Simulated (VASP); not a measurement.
Wanted: the native input for a VASP 6.6.1 run.

```yaml
Task: single point
Functional: PBE
Dispersion: D3(BJ)
Potentials_or_basis: VASP PAW PBE potentials, release 64 (Al, N)
Cutoff: 520 eV
k_mesh: 9 × 9 × 1
Occupations: gaussian, width 0.05 eV
Spin: no spin polarisation
Dipole_correction: yes
Further_INCAR_settings: ALGO = Normal; EDIFF = 1e-06; NBANDS = 16; NELMDL = -8
```

The structure of AlN lies in POSCAR:

```
AlN
1.0
    3.1210849907      0.0000000000      0.0000000000
   -1.5605424954      2.7029388893      0.0000000000
    0.0000000000      0.0000000000     17.5000000000
Al N
2 2
Direct
    0.3333333333      0.6666666667      0.2571428571
    1.0000000000      0.0000000000      0.5600000000
    0.6666666667      0.3333333333      0.2571428571
    0.6666666667      0.3333333333      0.5600000000
```

This cell differs from its parent crystal: layers slid over each other.

These files were run (other wordings do the same):

INCAR

```
SYSTEM = AlN
PREC = Accurate ; ENCUT = 520
EDIFF = 1E-6 ; ISMEAR = 0
SIGMA = 0.05 ; LREAL = .False.
LASPH = .True. ; NELM = 120
ALGO = Normal ; ISIF = 2
LWAVE = .False. ; LCHARG = .True.
LDIPOL = .True. ; IDIPOL = 3
DIPOL = 0.5 0.5 0.409 ; GGA = PE
IVDW = 12 ; LELF = .True.
LVHAR = .True. ; LVACPOTAV = .True.
NBANDS = 16 ; GGA_COMPAT = .False.
NELMDL = -8
```

KPOINTS

```
Automatic mesh
0
Gamma
  9 9 1
  0 0 0
```

Potentials or basis: VASP PAW PBE potentials, release 64 (Al, N).

The run is started by

```sh
$ cat potpaw_PBE.64/Al/POTCAR potpaw_PBE.64/N/POTCAR > POTCAR
$ mpirun -np 1 vasp_std > vasp.out
```

It gave:

```
Largest force              : 0.031 eV/Å
Band gap on the k mesh     : 2.60 eV (least direct gap 3.33 eV)
Dispersion energy per atom : -0.105 eV
```

Caveat: the cell differs from its parent crystal (layers slid over each other).

Wall time 40 s on 1 thread of Intel Xeon 8481C (shared host), peak memory 0.27 GiB.
